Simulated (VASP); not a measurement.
Write the native input for VASP 6.6.1 that does the following.

* Task: single point
* Functional: PBE
* Potentials or basis: VASP PAW PBE potentials, release 64 (Yb)
* Cutoff: 520 eV
* k mesh: 14 × 14 × 14
* Occupations: gaussian, width 0.15 eV
* Spin: no spin polarisation
* Dipole correction: no
* Further INCAR settings: ALGO = Fast; EDIFF = 1e-07; NBANDS = 18

The structure of Yb lies in POSCAR:

```
Yb
1.0
   -0.0718242098      2.6117894455      2.7554378650
    2.5399652357      0.0000000000      2.6836136553
    2.6117894455      2.6117894455     -0.0718242098
Yb
1
Direct
    0.0000000000      0.0000000000      0.0000000000
```

This cell differs from its parent crystal: engineering shear strain xz -0.0550, normal strain along z +0.0550.

These files were run (other wordings do the same):

INCAR

```
ALGO = Fast
EDIFF = 1E-7
ENCUT = 520
GGA = PE
ISIF = 2
ISMEAR = 0
LASPH = T
LCHARG = F
LREAL = F
LWAVE = F
NBANDS = 18
NELM = 80
PREC = Accurate
SIGMA = 0.15
```

KPOINTS

```
k-points
0
Gamma
  14 14 14
```

Potentials or basis: VASP PAW PBE potentials, release 64 (Yb).

Launch:

```sh
$ cat potpaw_PBE.64/Yb/POTCAR > POTCAR
$ mpirun -np 1 vasp_std > vasp.out
```

It gave:

```yaml
Pressure: -0.3 GPa
Band_gap_on_the_k_mesh: zero (bands 12 and 13 overlap by 0.20 eV)
```

Caveat: the cell differs from its parent crystal (engineering shear strain xz -0.0550, normal strain along z +0.0550); spin-orbit coupling is left out, which moves the levels of the heavy elements.

It took 66 min on 1 thread of Intel Xeon 8259CL (shared host), peak memory 0.64 GiB.
